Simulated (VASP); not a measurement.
# Si (P6_3/mmc) in VASP: notebook, part 2 of 2

VASP 6.6.1. Earlier steps stand in the parts before.

## Step 3: Relaxation of cell and atoms, PBEsol

This run uses another cell than the first one, of 19.58 Å³/atom.

File INCAR:

```
PREC = Accurate
ENCUT = 600
EDIFF = 1E-7
ISMEAR = 0
SIGMA = 0.01
LREAL = False
LASPH = True
NELM = 60
ALGO = Normal
ISIF = 3
LWAVE = False
LCHARG = False
GGA = PS
IBRION = 2
NSW = 100
EDIFFG = -0.005
```

File KPOINTS:

```
regular mesh
0
Gamma
  12 12 6
```

File POSCAR:

```
Si
1.0
    3.7978212800      0.0000000000      0.0000000000
   -1.8989106400      3.2890097100      0.0000000000
    0.0000000000      0.0000000000      6.2695984500
Si
4
Direct
    0.6666666700      0.3333333300      0.0629012500
    0.3333333300      0.6666666700      0.5629012500
    0.6666666700      0.3333333300      0.4370987500
    0.3333333300      0.6666666700      0.9370987500
```

Potentials or basis: VASP PAW PBE potentials, release 64 (Si).

Run with:

```
$ cat potpaw_PBE.64/Si/POTCAR > POTCAR
$ mpirun -np 1 vasp_std > vasp.out
```

OUTCAR:

```text
PREC = Accurate
   ENCUT = 600
   EDIFF = 1E-7
   ISMEAR = 0
   LREAL = False
   LASPH = True
   NELM = 60
   ISIF = 3
   GGA = PS
   IBRION = 2
   NSW = 100
   EDIFFG = -0.005

 ion  position               nearest neighbor table
   1  0.667  0.333  0.063-   4 2.33   4 2.33   4 2.33   3 2.35
   2  0.333  0.667  0.563-   3 2.33   3 2.33   3 2.33   4 2.35
   3  0.667  0.333  0.437-   2 2.33   2 2.33   2 2.33   1 2.35
   4  0.333  0.667  0.937-   1 2.33   1 2.33   1 2.33   2 2.35

  LATTYP: Found a hexagonal cell.
 ALAT       =     3.7978212800
 C/A-ratio  =     1.6508408342

  Lattice vectors:

 A1 = (   3.7978212800,   0.0000000000,   0.0000000000)
 A2 = (  -1.8989106400,   3.2890097100,   0.0000000000)
 A3 = (   0.0000000000,   0.0000000000,   6.2695984500)

[... 344 lines left out ...]

 val. band max:        6.0339845848   @ k =   0.0000   0.0000   0.0000
 cond. band min:       6.3251128331   @ k =   0.5000   0.0000   0.0000
 fundamental gap:      0.2911282483
 Fermi energy:         6.1318282043

 k-point     1 :       0.0000    0.0000    0.0000
  band No.  band energies     occupation
      1      -6.2199      2.00000
      2      -3.9117      2.00000
      3      -1.2493      2.00000
      4       4.5003      2.00000
      5       4.5003      2.00000
      6       5.6773      2.00000
      7       6.0340      2.00000
      8       6.0340      2.00000
      9       6.9992      0.00000
     10       7.9797      0.00000
     11       7.9797      0.00000
     12       8.3254      0.00000
[... 331 lines left out ...]
 k-point    24 :       0.3333    0.0000    0.1667
  band No.  band energies     occupation
      1      -4.8833      2.00000
      2      -3.0079      2.00000
      3      -1.0112      2.00000
      4       1.2738      2.00000
      5       1.3719      2.00000
      6       3.2937      2.00000
      7       4.1572      2.00000
      8       4.6697      2.00000
      9       6.6524      0.00000
     10       7.9320      0.00000
     11       8.5346      0.00000
     12       9.5212      0.00000

 [... further k-points ...]
[... 5 lines left out ...]
  --------------------------------------------------------------------------------------
  -------------------------------------------------------------------------------------
  Total        0.0095069      0.0095069      0.0174255      0.0000000      0.0000000      0.0000000
  in kB        0.1899190      0.1899190      0.3481072      0.0000000      0.0000000      0.0000000
  external PRESSURE =       0.2426484 kB  Pullay stress =       0.0000000 kB
[... 19 lines left out ...]
  FREE ENERGIE OF THE ION-ELECTRON SYSTEM (eV)
  ---------------------------------------------------
  free  energy   TOTEN  =       -22.9485014807 eV

  energy  without entropy=      -22.9485014807  energy(sigma->0) =      -22.94850148

 reached required accuracy - stopping structural energy minimisation
```

OSZICAR:

```text
N       E                     dE             d eps       ncg     rms          rms(c)
DAV:   1     0.361698549994E+02    0.36170E+02   -0.67607E+03  1824   0.123E+03
DAV:   2    -0.206669189545E+02   -0.56837E+02   -0.51952E+02  2432   0.153E+02
[... 38 lines left out ...]
DAV:   1    -0.229485113818E+02   -0.22697E-04   -0.30876E-04  1980   0.108E-01    0.169E-02
DAV:   2    -0.229485039843E+02    0.73974E-05   -0.11938E-05  2172   0.234E-02    0.992E-03
DAV:   3    -0.229485010858E+02    0.28985E-05   -0.81036E-06  2124   0.165E-02    0.207E-03
DAV:   4    -0.229485012477E+02   -0.16191E-06   -0.52744E-07  2000   0.534E-03    0.195E-03
DAV:   5    -0.229485014234E+02   -0.17565E-06   -0.31513E-08   964   0.119E-03    0.530E-04
DAV:   6    -0.229485014807E+02   -0.57335E-07   -0.92614E-09   936   0.708E-04
   5 F= -.22948501E+02 E0= -.22948501E+02  d E =-.128305E-04
```

CONTCAR:

```text
Si
   1.00000000000000
     3.8262366261746972    0.0000000000000000    0.0000000000000000
    -1.9131183130873486    3.3136181217003946   -0.0000000000000000
     0.0000000000000000   -0.0000000000000000    6.3257033292246279
  Si
     4
Direct
     0.6666666699999979    0.3333333300000021    0.0629768176957820
     0.3333333300000021    0.6666666699999979    0.5629768176957820
     0.6666666699999979    0.3333333300000021    0.4370231823042180
     0.3333333300000021    0.6666666699999979    0.9370231823042180

  0.00000000E+00  0.00000000E+00  0.00000000E+00
  0.00000000E+00  0.00000000E+00  0.00000000E+00
  0.00000000E+00  0.00000000E+00  0.00000000E+00
  0.00000000E+00  0.00000000E+00  0.00000000E+00
```

Wall time 1.9 min (1 thread of Intel Xeon Platinum 8488C (Sapphire Rapids), shared host); peak memory 0.23 GiB.

What came out:

```yaml
Free_energy: -22.9485 eV
Relaxed_volume: 20.05 Å³/atom
Relaxed_cell: a = 3.826 Å, b = 3.826 Å, c = 6.326 Å, α = 90.00°, β = 90.00°, γ = 120.00°
Space_group_after_relaxing_to_0.1_Å: P6_3/mmc (No. 194)
Energy_gained_by_relaxing: 3.5 meV/atom
Ionic_steps: 5
Pressure_after_relaxing: 0.0 GPa
Largest_force_after_relaxing: 0.003 eV/Å
Band_gap_on_the_k_mesh: 0.29 eV (least direct gap 0.97 eV)
```

Forces on the atoms (eV/Å):
```
Si   0.000  0.000  0.003
Si   0.000  0.000  0.003
Si   0.000  0.000 -0.003
Si   0.000  0.000 -0.003
```

The path:
```tsv
step	energy change (eV)	largest force (eV/Å)	pressure (GPa)	volume (Å³)
1	0.0000	0.0090	2.38	78.31
2	-0.0066	0.0011	-1.60	81.66
3	-0.0139	0.0050	0.00	80.22
4	-0.0139	0.0049	-0.05	80.26
5	-0.0139	0.0032	0.02	80.20
```

Final structure:
```yaml
crystal:
  lattice:
    - [3.82624, 0.00000, 0.00000]
    - [-1.91312, 3.31362, 0.00000]
    - [0.00000, 0.00000, 6.32570]
  atoms:
    - { symbol: Si, position: [0.66667, 0.33333, 0.06298] }
    - { symbol: Si, position: [0.33333, 0.66667, 0.56298] }
    - { symbol: Si, position: [0.66667, 0.33333, 0.43702] }
    - { symbol: Si, position: [0.33333, 0.66667, 0.93702] }
```

Levels at points of the mesh, in eV from the valence-band top:
| k point | band 6 | band 7 | band 8 | band 9 | band 10 | band 11 |
| --- | --- | --- | --- | --- | --- | --- |
| (0.00, 0.00, 0.00) | -0.36 | 0.00 | 0.00 | 0.97 | 1.95 | 1.95 |
| (0.50, 0.00, 0.00) | -3.09 | -3.06 | -1.45 | 0.29 | 2.27 | 2.89 |
| (0.00, 0.00, 0.50) | -0.94 | -0.94 | -0.94 | 1.75 | 1.75 | 2.92 |
| (0.50, 0.00, 0.50) | -2.48 | -2.45 | -2.45 | 0.81 | 0.81 | 1.56 |

Caveat: semilocal functionals underestimate gaps, and a narrow one can read as zero; the PAW data sets were made with another functional, which shifts forces and pressure a little. A k mesh can miss the band edges.
